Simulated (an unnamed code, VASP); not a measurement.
# Si: VASP beside the unnamed code

INCAR

```
PREC = Accurate
ENCUT = 520
EDIFF = 1E-7
ISMEAR = -1
SIGMA = 0.1
LREAL = False
LASPH = True
NELM = 100
ALGO = Normal
ISIF = 2
LWAVE = False
LCHARG = False
GGA = CA
NBANDS = 8
```

The input KPOINTS:

```
Automatic mesh
0
Gamma
  14 14 14
```

Contents of POSCAR:

```
Si
1.0
    2.3952341303      0.0000000000      0.0000000000
    0.0000000000      2.3952341303      0.0000000000
    0.0000000000      0.0000000000      2.3952341303
Si
1
Direct
    0.0000000000      0.0000000000      0.0000000000
```

Input for the unnamed code:

```yaml
crystal:
  lattice:
    - [2.3952341303, 0.0, 0.0]
    - [0.0, 2.3952341303, 0.0]
    - [0.0, 0.0, 2.3952341303]
  atoms:
    - { symbol: Si, position: [0.0, 0.0, 0.0] }
hamiltonian:
  xc: lda
  pseudopotentials:
    kind: paw
    paw:
      Si: "pseudopotentials/Si.paw"
basis:
  ecutwfc: 420
  fft_grid_basis: typed
kpoints:
  mp_grid: { grid: [14, 14, 14], shift: [0, 0, 0] }
magnetization:
  spin_polarized: false
scf:
  occupations: { method: fermi_dirac, width: 0.1 }
  lower_state_search: "off"
output:
  stress: true
  write_density: true
  write_potential: true
  elf: true
  volumetric_format: npy
```

Alike in both runs: task single point; functional LDA; k mesh 14 × 14 × 14; occupations fermi-dirac, width 0.1 eV; no spin polarisation.

```csv
,VASP,unnamed code
version,VASP 6.6.1,unnamed code
potentials or method,"VASP PAW LDA potentials, release 64 (Si), cutoff 520 eV","plane waves (420 eV) with PAW, scalar-relativistic"
valence electrons in the cell,4,4
```

```tsv
	VASP	unnamed code	unnamed code less VASP
pressure (GPa)	19.4	19.2	-0.16
```

LDA's correlation is that of Perdew and Zunger in VASP and of Perdew and Wang (1992) in the unnamed code.
